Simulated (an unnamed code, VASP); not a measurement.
## Two plane-wave programs on ZrS

Contents of POSCAR:

```
ZrS
1.0
    0.0023080796      2.5902278765      2.5784757875
    2.5712696779      0.0047062676      2.5760775994
    2.6034255351      2.6199855458     -0.0274495897
Zr S
1 1
Direct
   -0.0346920541      0.0104428030     -0.0023085666
    0.5223744442      0.4693739948      0.4883330470
```

Contents of INCAR.step1:

```
SYSTEM = ZrS
PREC = Accurate
ENCUT = 520
ISMEAR = 0
SIGMA = 0.1
LREAL = .False.
LASPH = .True.
NELM = 100
NBANDS = 16
GGA = PE
ALGO = Normal
EDIFF = 1E-4
LWAVE = .True.
LCHARG = .False.
```

INCAR.step2

```
SYSTEM = ZrS
PREC = Accurate
ENCUT = 520
EDIFF = 1E-7
ISMEAR = 0
SIGMA = 0.1
LREAL = .False.
LASPH = .True.
NELM = 100
ALGO = Normal
ISIF = 2
LWAVE = .False.
LCHARG = .False.
METAGGA = R2SCAN
LMIXTAU = .True.
NBANDS = 16
ISTART = 1
```

The input KPOINTS:

```
Automatic mesh
0
Gamma
  4 4 4
  0 0 0
```

Input for the unnamed code:

```yaml
crystal:
  lattice:
    - [0.0023080796, 2.5902278765, 2.5784757875]
    - [2.5712696779, 0.0047062676, 2.5760775994]
    - [2.6034255351, 2.6199855458, -0.0274495897]
  atoms:
    - { symbol: Zr, position: [-0.0346920541, 0.010442803, -0.0023085666] }
    - { symbol: S, position: [0.5223744442, 0.4693739948, 0.488333047] }
basis:
  ecutwfc: 500
kpoints:
  mp_grid: { grid: [4, 4, 4] }
hamiltonian:
  xc: r2scan
scf:
  occupations: { method: gaussian, width: 0.1 }
output:
  forces: true
  stress: true
  eigenvalues: true
```

Change from the starting cell: kmesh displaced: [4, 4, 4] Gamma-centred.

Alike in both runs: task single point; functional r2SCAN; k mesh 4 × 4 × 4; occupations gaussian, width 0.1 eV; no spin polarisation.

```csv
,VASP,unnamed code
version,VASP 6.6.1,unnamed code
potentials or method,"VASP PAW PBE potentials, release 64 (Zr_sv, S), cutoff 520 eV","scalar-relativistic, plane waves, PAW"
valence electrons in the cell,18,18
```

|  | VASP | unnamed code | unnamed code less VASP |
| --- | --- | --- | --- |
| gap on the k mesh at the Fermi level (eV) | none | none | - |
| pressure (GPa) | 5.2 | 5.2 | -0.01 |
| traceless stress, the component that is largest in VASP (GPa) | 1.90 | 1.93 | +0.030 |
| rms of the force components (eV/Å) | 0.958 | 0.957 | -0.0002 |

VASP's potentials were made for PBE, not for r2SCAN. Atom by atom the forces differ by 0.001 eV/Å (rms over components). A gap of «none» marks a metal or a gap that the smearing closes. With one functional, cell and mesh, what is left measures potentials, basis and numerics.

The k mesh is coarse, so the values compare programs but aren't converged.

How long it took:

- unnamed code: 3.6 s of wall time on 1 thread of an Intel Xeon Platinum 8559C (Emerald Rapids), started by `dft run input.yaml --threads 1 --pin off --max-ram 2560MiB --backend cpu --events-out ev --progress --plain --runs-dir out`.

Each run was timed once on a host shared with other jobs, which can slow it. A run may also have computed things that aren't shown. The unnamed code was a development build.
